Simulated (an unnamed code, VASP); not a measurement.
**Ta3Ti in VASP and in the unnamed code**

INCAR

```
SYSTEM = Ta3Ti
  PREC = Accurate
  ENCUT = 500
  EDIFF = 1E-7
  ISMEAR = 0
  SIGMA = 0.1
  LREAL = .False.
  LASPH = .True.
  NELM = 120
  ALGO = Normal
  ISIF = 3
  LWAVE = .False.
  LCHARG = .False.
  GGA = PE
  IBRION = 2
  NSW = 90
  EDIFFG = -0.04
  GGA_COMPAT = .False.
  NELMIN = 4
```

Contents of KPOINTS:

```
Automatic mesh
0
Gamma
  4 4 4
  0 0 0
```

File POSCAR:

```
Ta3Ti
1.0
    4.2094542400      0.0000000000      0.0000000000
    0.0000000000      4.2094542400      0.0000000000
    0.0000000000      0.0000000000      4.2094542400
Ti Ta
1 3
Direct
    0.5000000000      0.5000000000      0.5000000000
    0.0000000000      0.5000000000      0.5000000000
    0.5000000000      0.0000000000      0.5000000000
    0.5000000000      0.5000000000      0.0000000000
```

Input for the unnamed code:

```yaml
crystal:
  lattice:
    - [4.20945424, 0.0, 0.0]
    - [0.0, 4.20945424, 0.0]
    - [0.0, 0.0, 4.20945424]
  atoms:
    - { symbol: Ti, position: [0.5, 0.5, 0.5] }
    - { symbol: Ta, position: [0.0, 0.5, 0.5] }
    - { symbol: Ta, position: [0.5, 0.0, 0.5] }
    - { symbol: Ta, position: [0.5, 0.5, 0.0] }
basis:
  ecutwfc: 420
kpoints:
  mp_grid: { grid: [4, 4, 4] }
hamiltonian:
  xc: pbe
scf:
  occupations: { method: gaussian, width: 0.1 }
  lower_state_search: "off"
output:
  forces: true
  stress: true
  eigenvalues: true
relax:
  adjacent_minimum: "off"
  f_tol: 0.04
  max_steps: 70
  cell: { stress_tol: 0.4 }
```

Alike in both runs: task relaxation of cell and atoms; functional PBE; k mesh 4 × 4 × 4; occupations gaussian, width 0.1 eV; no spin polarisation.

|  | VASP | unnamed code |
| --- | --- | --- |
| version | VASP 6.6.1 | unnamed code |
| potentials or method | VASP PAW PBE potentials, release 64 (Ti_sv, Ta_pv) | scalar-relativistic, plane waves, PAW |
| plane-wave cutoff (eV) | 500 | 420 |
| valence electrons in the cell | 45 | 51 |

|  | VASP | unnamed code | unnamed code less VASP |
| --- | --- | --- | --- |
| gap on the k mesh at the Fermi level, each at its own relaxed structure (eV) | none | none | - |
| relaxed volume (Å³/atom) | 26.64 | 26.63 | -0.015 |
| relaxed length of the cell vector where the two differ most in proportion (Å) | 4.741 | 4.740 | -0.0009 |

A gap of «none» marks a metal or a gap that the smearing closes. VASP's potentials hold 45 valence electrons a cell and the unnamed code's 51, so a difference there can come from the potentials and not from the codes.

The k mesh is coarse, so the values compare programs but aren't converged. Spin-orbit coupling is off throughout. Noted on VASP's run: the volume moved by over 15 %.

Cost of the runs:

- unnamed code: 13 s of wall time on 1 thread of an Arm Neoverse V1, started by `dft run input.yaml --threads 1 --pin off --max-ram 2560MiB --backend cpu --events-out ev --progress --plain --runs-dir out`.

Each run was timed once on a shared host, so it is rough. The unnamed code's time covers its whole relaxation, of 6 steps. The unnamed code was a development build. These times show the scale of the cost.
